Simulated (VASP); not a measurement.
B4Ru: single point with PBE

Crystal: B4Ru.

```
B Ru
1.0
    -2.36234    2.36234    2.36234
     2.36234   -2.36234    2.36234
     2.36234    2.36234   -2.36234
B Ru
4 1
Direct
  0.50000 0.50000 0.50000
  0.50000 0.00000 0.00000
  0.00000 0.00000 0.50000
  0.00000 0.50000 0.00000
  0.00000 0.00000 0.00000
```

The cell was generated, and may not be a known phase.

| Item | Value |
| --- | --- |
| Program | VASP 6.6.1 |
| Task | single point |
| Functional | PBE |
| Potentials or basis | VASP PAW PBE potentials, release 64 (B, Ru_pv) |
| Cutoff | 500 eV |
| k mesh | 6 × 6 × 6 |
| Occupations | gaussian, width 0.1 eV |
| Spin | no spin polarisation |

```json
{"Pressure": "0.0 GPa", "Band gap on the k mesh": "zero (bands 13 and 14 overlap by 2.96 eV)"}
```

Levels at points of the mesh, in eV from the Fermi level:
| k point | band 9 | band 10 | band 11 | band 12 | band 13 | band 14 | band 15 | band 16 | band 17 | band 18 |
| --- | --- | --- | --- | --- | --- | --- | --- | --- | --- | --- |
| (0.00, 0.00, 0.00) | -3.59 | -2.45 | -2.45 | -2.45 | -2.44 | -2.44 | -2.44 | 4.08 | 4.08 | 4.08 |
| (0.50, 0.00, 0.00) | -4.72 | -4.70 | -4.41 | -3.23 | 0.30 | 1.27 | 1.42 | 2.20 | 2.95 | 3.15 |
| (0.50, 0.50, 0.50) | -6.56 | -6.32 | -6.32 | -6.32 | 0.52 | 0.52 | 2.60 | 3.77 | 3.77 | 3.77 |

It used 27 s of CPU time on 1 thread of Intel Xeon 8481C, with other jobs on the host.
